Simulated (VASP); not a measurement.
# P (Cmce) in VASP: a series of runs

P is run at these levels: revPBE, PBEsol+D3(BJ), PBE; tasks: single point.

Program: VASP 6.6.1. These are calculated values, not measurements. Logs are shortened: lines on timing, memory, paths and dates and some standing lists are left out, and cuts for length are marked.

### 1 The cell of the first run

Symmetry: Cmce, No. 64, orthorhombic system. The conventional cell has a = 3.295 Å, b = 10.930 Å, c = 4.544 Å, α = 90.00°, β = 90.00°, γ = 90.00°. P (site symmetry m) has 3 P at 2.20 to 2.25 Å within 2.9 Å.

### 2 Single point, revPBE

File INCAR:

```
PREC = Accurate ; ENCUT = 520
EDIFF = 1E-6 ; ISMEAR = -1
SIGMA = 0.05 ; LREAL = F
LASPH = T ; NELM = 60
ALGO = Normal ; ISIF = 2
LWAVE = F ; LCHARG = F
GGA = RE ; NBANDS = 18
```

File KPOINTS:

```
Automatic mesh
0
Gamma
  8 8 6
```

File POSCAR:

```
P
1.0
    1.6477431241     -5.4650377251      0.0000000000
    1.6477431241      5.4650377251      0.0000000000
    0.0000000000      0.0000000000      4.5436355900
P
4
Direct
    0.9041431300      0.0958568700      0.5888151700
    0.0958568700      0.9041431300      0.4111848300
    0.5958568700      0.4041431300      0.0888151700
    0.4041431300      0.5958568700      0.9111848300
```

Potentials or basis: VASP PAW PBE potentials, release 64 (P).

Command:

```bash
cat potpaw_PBE.64/P/POTCAR > POTCAR
mpirun -np 1 vasp_std > vasp.out
```

OUTCAR:

```text
PREC = Accurate
   ENCUT = 520
   EDIFF = 1E-6
   ISMEAR = -1
   LREAL = F
   LASPH = T
   NELM = 60
   ISIF = 2
   GGA = RE

 ion  position               nearest neighbor table
   1  0.904  0.096  0.589-   4 2.20   4 2.20   2 2.25
   2  0.096  0.904  0.411-   3 2.20   3 2.20   1 2.25
   3  0.596  0.404  0.089-   2 2.20   2 2.20   4 2.25
   4  0.404  0.596  0.911-   1 2.20   1 2.20   3 2.25

  LATTYP: Found a base centered orthorhombic cell.
 ALAT       =     3.2954862482
 B/A-ratio  =     3.3166806435
 C/A-ratio  =     1.3787451222

  Lattice vectors:

 A1 = (   1.6477431241,  -5.4650377251,   0.0000000000)
 A2 = (   1.6477431241,   5.4650377251,   0.0000000000)
 A3 = (   0.0000000000,   0.0000000000,   4.5436355900)

Analysis of symmetry for initial positions (statically):
=====================================================================
 Subroutine PRICEL returns:
 Original cell was already a primitive cell.

 Routine SETGRP: Setting up the symmetry group for a
 base centered orthorhombic supercell.

 Subroutine GETGRP returns: Found  8 space group operations
 (whereof  4 operations were pure point group operations)
 out of a pool of  8 trial point group operations.

The static configuration has the point symmetry C_2h.
 The point group associated with its full space group is D_2h.

Analysis of symmetry for dynamics (positions and initial velocities):
=====================================================================
 Subroutine PRICEL returns:
 Original cell was already a primitive cell.

 Routine SETGRP: Setting up the symmetry group for a
 base centered orthorhombic supercell.

 Subroutine GETGRP returns: Found  8 space group operations
 (whereof  4 operations were pure point group operations)
 out of a pool of  8 trial point group operations.

The dynamic configuration has the point symmetry C_2h.
 The point group associated with its full space group is D_2h.

 Subroutine INISYM returns: Found  8 space group operations
 (whereof  4 operations are pure point group operations),
 and found     1 'primitive' translations

----------------------------------------------------------------------------------------

                                     Primitive cell

  volume of cell :      81.8307

  direct lattice vectors                    reciprocal lattice vectors
     1.647743124 -5.465037725  0.000000000     0.303445357 -0.091490677  0.000000000
     1.647743124  5.465037725  0.000000000     0.303445357  0.091490677  0.000000000
     0.000000000  0.000000000  4.543635590     0.000000000  0.000000000  0.220088073

  length of vectors
     5.708037731  5.708037731  4.543635590     0.316937894  0.316937894  0.220088073

  position of ions in fractional coordinates (direct lattice)
     0.904143130  0.095856870  0.588815170
     0.095856870  0.904143130  0.411184830
     0.595856870  0.404143130  0.088815170
     0.404143130  0.595856870  0.911184830

  ion indices of the primitive-cell ions
   primitive index   ion index
                 1           1
                 2           2
                 3           3
                 4           4

----------------------------------------------------------------------------------------

 KPOINTS: Automatic mesh

Automatic generation of k-mesh.
 Grid dimensions read from file:
 generate k-points for:    8    8    6

 Generating k-lattice:

  Cartesian coordinates                     Fractional coordinates (reciprocal lattice)
     0.037930670 -0.011436335  0.000000000     0.125000000 -0.000000000  0.000000000
     0.037930670  0.011436335  0.000000000    -0.000000000  0.125000000  0.000000000
     0.000000000  0.000000000  0.036681345     0.000000000  0.000000000  0.166666667

  Length of vectors
     0.039617237  0.039617237  0.036681345

  Shift w.r.t. Gamma in fractional coordinates (k-lattice)
     0.000000000  0.000000000  0.000000000

 Subroutine IBZKPT returns following result:
 ===========================================

 Found     84 irreducible k-points:

 Following reciprocal coordinates:
            Coordinates               Weight
  0.000000  0.000000  0.000000      1.000000
  0.125000  0.000000  0.000000      4.000000
  0.250000  0.000000  0.000000      4.000000
  0.375000  0.000000  0.000000      4.000000
  0.500000  0.000000  0.000000      2.000000
  0.125000  0.125000  0.000000      2.000000
[... 16 lines left out ...]
  0.125000  0.000000  0.166667      8.000000
  0.250000  0.000000  0.166667      8.000000
 [... further k-points ...]
   k-points           NKPTS =     84   k-points in BZ     NKDIM =     84   number of bands    NBANDS=     18
   number of dos      NEDOS =    301   number of ions     NIONS =      4
   total plane-waves  NPLWV =  63504
   dimension x,y,z NGX =    42 NGY =   42 NGZ =   36
   dimension x,y,z NGXF=    84 NGYF=   84 NGZF=   72
   ions per type =               4
   NGX,Y,Z   is equivalent  to a cutoff of  12.23, 12.23, 13.17 a.u.
   NGXF,Y,Z  is equivalent  to a cutoff of  24.46, 24.46, 26.34 a.u.
 SYSTEM =  unknown system
   PREC   = accura    normal or accurate (medium, high low for compatibility)
   ISTART =      0    job   : 0-new  1-cont  2-samecut
   ICHARG =      2    charge: 1-file 2-atom 10-const
   ISPIN  =      1    spin polarized calculation?
   LNONCOLLINEAR =      F non collinear calculations
   LSORBIT =      F    spin-orbit coupling
   LASPH  =      T    aspherical Exc in radial PAW
   ENCUT  =  520.0 eV  38.22 Ry    6.18 a.u.  10.61 10.61  8.45*2*pi/ulx,y,z
   NELM   =     60;   NELMIN=  2; NELMDL= -5     # of ELM steps
   EDIFF  = 0.1E-05   stopping-criterion for ELM
   LREAL  =      F    real-space projection
   EDIFFG = 0.1E-04   stopping-criterion for IOM
   NSW    =      0    number of steps for IOM
   IBRION =     -1    ionic relax: 0-MD 1-quasi-New 2-CG
   NFREE  =      0    steps in history (QN), initial steepest desc. (CG)
   ISIF   =      2    stress and relaxation
   ISYM   =      2    0-nonsym 1-usesym 2-fastsym
   POTIM  = 0.5000    time-step for ionic-motion
   TEBEG  =    0.0;   TEEND  =   0.0 temperature during run
   PSTRESS=    0.0 pullay stress
   NELECT =      20.0000    total number of electrons
   NUPDOWN=      -1.0000    fix difference up-down
   EMIN   =  10.00;   EMAX   =-10.00  energy-range for DOS
   EFERMI =   0.00;   METHOD = LEGACY
   ISMEAR =    -1;   SIGMA  =   0.05  broadening in eV -4-tet -1-fermi 0-gaus
   EFERMI_NEDOS =   21; number of points for ismear=-14 and -15
   IALGO  =     38    algorithm
   IMIX   =      4    mixing-type and parameters
     AMIX     =   0.40;   BMIX     =  1.00
     AMIX_MAG =   1.60;   BMIX_MAG =  1.00
  volume/ion in A,a.u.               =      20.46       138.06
  Fermi-wavevector in a.u.,A,eV,Ry     =   1.023559  1.934246 14.254450  1.047673
  Thomas-Fermi vector in A             =   2.157299
   LORBIT       =      0    0 simple, 1 ext, 2 COOP (PROOUT), +10 PAW based schemes
   GGA     = RE    functional components
   LHFCALC =     F    Hartree Fock is set to
   AEXX    =    0.0000 exact exchange contribution
   IVDW    =     0    specifies the selected vdW correction
   LEPSILON=     F    determine dielectric tensor
   LRPA    =     F    only Hartree local field effects (RPA)
 non-spin polarized calculation
  energy-cutoff  :      520.00
  volume of cell :       81.83
 maximum number of plane-waves:      2226
   NGX = 21   NGY = 21   NGZ = 17

 number of electron      20.0000004 magnetization

 Free energy of the ion-electron system (eV)
  ---------------------------------------------------
  ext. energy  EPLUGINS =         0.00000000
  ---------------------------------------------------
  free energy    TOTEN  =       -20.34478673 eV

  energy without entropy =      -20.34448581  energy(sigma->0) =      -20.34463627

 E-fermi :   6.0103     XC(G=0):  -9.3280

 val. band max:        5.9293532107   @ k =   0.5000   0.5000   0.0000
 cond. band min:       6.0910127287   @ k =   0.5000   0.5000   0.0000
 fundamental gap:      0.1616595180
 Fermi energy:         6.0102923255

 k-point     1 :       0.0000    0.0000    0.0000
  band No.  band energies     occupation
      1      -9.8738      2.00000
      2      -7.1321      2.00000
      3      -3.8584      2.00000
      4      -0.8289      2.00000
      5       0.9745      2.00000
      6       1.0467      2.00000
[... 10 lines left out ...]
     17      12.8591      0.00000
     18      13.3123      0.00000

 k-point     2 :       0.1250    0.0000    0.0000
  band No.  band energies     occupation
      1      -9.6818      2.00000
      2      -6.9495      2.00000
      3      -3.9431      2.00000
      4      -0.6603      2.00000
      5       0.6027      2.00000
      6       0.9573      2.00000
[... 10 lines left out ...]
     17      11.7760      0.00000
     18      12.8890      0.00000

 k-point     3 :       0.2500    0.0000    0.0000
  band No.  band energies     occupation
      1      -9.1124      2.00000
      2      -6.4023      2.00000
      3      -4.4464      2.00000
      4      -0.8682      2.00000
      5      -0.1931      2.00000
      6      -0.0675      2.00000
[... 10 lines left out ...]
     17      11.4146      0.00000
     18      12.7268      0.00000

 k-point     4 :       0.3750    0.0000    0.0000
  band No.  band energies     occupation
      1      -8.1891      2.00000
      2      -5.5968      2.00000
      3      -5.4935      2.00000
      4      -2.6526      2.00000
      5      -0.1239      2.00000
      6       0.3573      2.00000
[... 375 lines left out ...]
      4      -1.1152      2.00000
      5       0.6765      2.00000
      6       1.5967      2.00000
[... 10 lines left out ...]
     17      13.1639      0.00000
     18      13.5873      0.00000

 k-point    23 :       0.1250    0.0000    0.1667
  band No.  band energies     occupation
      1      -9.5412      2.00000
      2      -7.1836      2.00000
      3      -3.8789      2.00000
      4      -1.0253      2.00000
      5       0.5851      2.00000
      6       0.7911      2.00000
[... 10 lines left out ...]
     17      12.5305      0.00000
     18      13.0249      0.00000

 k-point    24 :       0.2500    0.0000    0.1667
  band No.  band energies     occupation
      1      -8.9759      2.00000
      2      -6.6611      2.00000
      3      -4.2509      2.00000
      4      -1.3061      2.00000
      5      -0.3243      2.00000
      6       0.1052      2.00000
[... 10 lines left out ...]
     17      11.4731      0.00000
     18      12.7650      0.00000

 [... further k-points ...]

------------------------ aborting loop because EDIFF is reached ----------------------------------------

  FORCE on cell =-STRESS in cart. coord.  units (eV):
  Direction    XX          YY          ZZ          XY          YZ          ZX
  --------------------------------------------------------------------------------------
  -------------------------------------------------------------------------------------
  Total        1.3874119      1.4112059      1.5520442      0.0000000      0.0000000      0.0000000
  in kB       27.1643822     27.6302497     30.3877466      0.0000000      0.0000000      0.0000000
  external PRESSURE =      28.3941261 kB  Pullay stress =       0.0000000 kB

 VOLUME and BASIS-vectors are now :
 -----------------------------------------------------------------------------
  energy-cutoff  :      520.00
  volume of cell :       81.83
      direct lattice vectors                 reciprocal lattice vectors
     1.647743124 -5.465037725  0.000000000     0.303445357 -0.091490677  0.000000000
     1.647743124  5.465037725  0.000000000     0.303445357  0.091490677  0.000000000
     0.000000000  0.000000000  4.543635590     0.000000000  0.000000000  0.220088073

 POSITION                                       TOTAL-FORCE (eV/Angst)
 -----------------------------------------------------------------------------------
      1.64774     -4.41731      2.67536         0.000000      0.123131     -0.258590
      1.64774      4.41731      1.86827         0.000000     -0.123131      0.258590
      1.64774     -1.04772      0.40354         0.000000     -0.123131     -0.258590
      1.64774      1.04772      4.14009         0.000000      0.123131      0.258590
 -----------------------------------------------------------------------------------
    total drift:                               -0.000000     -0.000000     -0.000000

  FREE ENERGIE OF THE ION-ELECTRON SYSTEM (eV)
  ---------------------------------------------------
  free  energy   TOTEN  =       -20.3447867321 eV

  energy  without entropy=      -20.3444858064  energy(sigma->0) =      -20.34463627
```

It took 1.7 min on 1 thread of Intel Xeon Platinum 8375C at 2.90GHz (Ice Lake), shared host; peak memory 0.26 GiB.

Results:

- Free energy: -20.3448 eV
- Pressure: 2.8 GPa
- Largest force: 0.286 eV/Å
- Band gap on the k mesh: 0.16 eV

Forces in eV/Å, atoms in the order of the input:
```
P    0.000  0.123 -0.259
P    0.000 -0.123  0.259
P    0.000 -0.123 -0.259
P    0.000  0.123  0.259
```

Stress tensor (GPa, compression positive):
```
2.72 0.00 0.00
0.00 2.76 0.00
0.00 0.00 3.04
```

Levels at points of the mesh, in eV from the valence-band top:
| k point | band 7 | band 8 | band 9 | band 10 | band 11 | band 12 | band 13 | band 14 |
| --- | --- | --- | --- | --- | --- | --- | --- | --- |
| (0.00, 0.00, 0.00) | -4.07 | -2.75 | -2.57 | -1.21 | 0.60 | 1.03 | 1.92 | 2.82 |
| (0.50, 0.00, 0.00) | -3.40 | -3.40 | -2.65 | -2.65 | 0.70 | 0.70 | 1.52 | 1.52 |
| (0.50, 0.50, 0.00) | -4.16 | -2.42 | -1.58 | 0.00 | 0.16 | 0.80 | 2.14 | 2.71 |
| (0.00, 0.00, 0.50) | -3.28 | -3.28 | -1.67 | -1.67 | 1.46 | 1.46 | 2.90 | 2.90 |
| (0.50, 0.00, 0.50) | -5.31 | -5.31 | -1.82 | -1.82 | 1.69 | 1.69 | 3.43 | 3.43 |
| (0.50, 0.50, 0.50) | -2.79 | -2.79 | -1.97 | -1.97 | 1.43 | 1.43 | 2.62 | 2.62 |

Caveat: the PAW data sets were made with another functional, which shifts forces and pressure a little.

### 3 Single point, PBEsol+D3(BJ)

This run uses another cell than the first one, of 20.87 Å³/atom.

File INCAR:

```
ALGO = Normal
EDIFF = 1E-6
ENCUT = 520
GGA = PS
ISIF = 2
ISMEAR = -1
IVDW = 12
LASPH = True
LCHARG = True
LELF = True
LREAL = False
LVHAR = True
LWAVE = False
NBANDS = 18
NELM = 60
PREC = Accurate
SIGMA = 0.05
```

File KPOINTS:

```
k-points
0
Gamma
  8 8 6
```

File POSCAR:

```
P
1.0
    1.6586556482     -5.5012310827      0.0000000000
    1.6586556482      5.5012310827      0.0000000000
    0.0000000000      0.0000000000      4.5737267689
P
4
Direct
    0.9041431300      0.0958568700      0.5888151700
    0.0958568700      0.9041431300      0.4111848300
    0.5958568700      0.4041431300      0.0888151700
    0.4041431300      0.5958568700      0.9111848300
```

Potentials or basis: VASP PAW PBE potentials, release 64 (P).

Command:

```bash
cat potpaw_PBE.64/P/POTCAR > POTCAR
mpirun -np 1 vasp_std > vasp.out
```

Wall time 2.1 min (1 thread of Intel Xeon Platinum 8375C at 2.90GHz (Ice Lake), shared host); peak memory 0.31 GiB.

The run converged. Its results:

- Free energy: -24.0297 eV
- Pressure: -4.2 GPa
- Largest force: 0.143 eV/Å
- Band gap on the k mesh: 0.05 eV
- Dispersion energy per atom: -0.268 eV

Forces on the atoms (eV/Å):
```
P    0.000 -0.014 -0.142
P    0.000  0.014  0.142
P    0.000  0.014 -0.142
P    0.000 -0.014  0.142
```

Stress tensor (GPa, compression positive):
```
-4.99  0.00  0.00
 0.00 -3.65  0.00
 0.00  0.00 -4.00
```

Levels at points of the mesh, in eV from the valence-band top:
| k point | band 8 | band 9 | band 10 | band 11 | band 12 | band 13 |
| --- | --- | --- | --- | --- | --- | --- |
| (0.00, 0.00, 0.00) | -2.78 | -2.56 | -1.21 | 0.52 | 0.93 | 1.80 |
| (0.50, 0.00, 0.00) | -3.37 | -2.66 | -2.66 | 0.57 | 0.57 | 1.41 |
| (0.50, 0.50, 0.00) | -2.40 | -1.59 | 0.00 | 0.05 | 0.70 | 2.00 |
| (0.00, 0.00, 0.50) | -3.25 | -1.67 | -1.67 | 1.31 | 1.31 | 2.83 |
| (0.50, 0.00, 0.50) | -5.30 | -1.82 | -1.82 | 1.58 | 1.58 | 3.34 |
| (0.50, 0.50, 0.50) | -2.78 | -1.99 | -1.99 | 1.31 | 1.31 | 2.44 |

Caveat: the cell stands under tension; the PAW data sets were made with another functional, which shifts forces and pressure a little. A k mesh can miss the band edges.

(Part 1 of 2 ends here.)
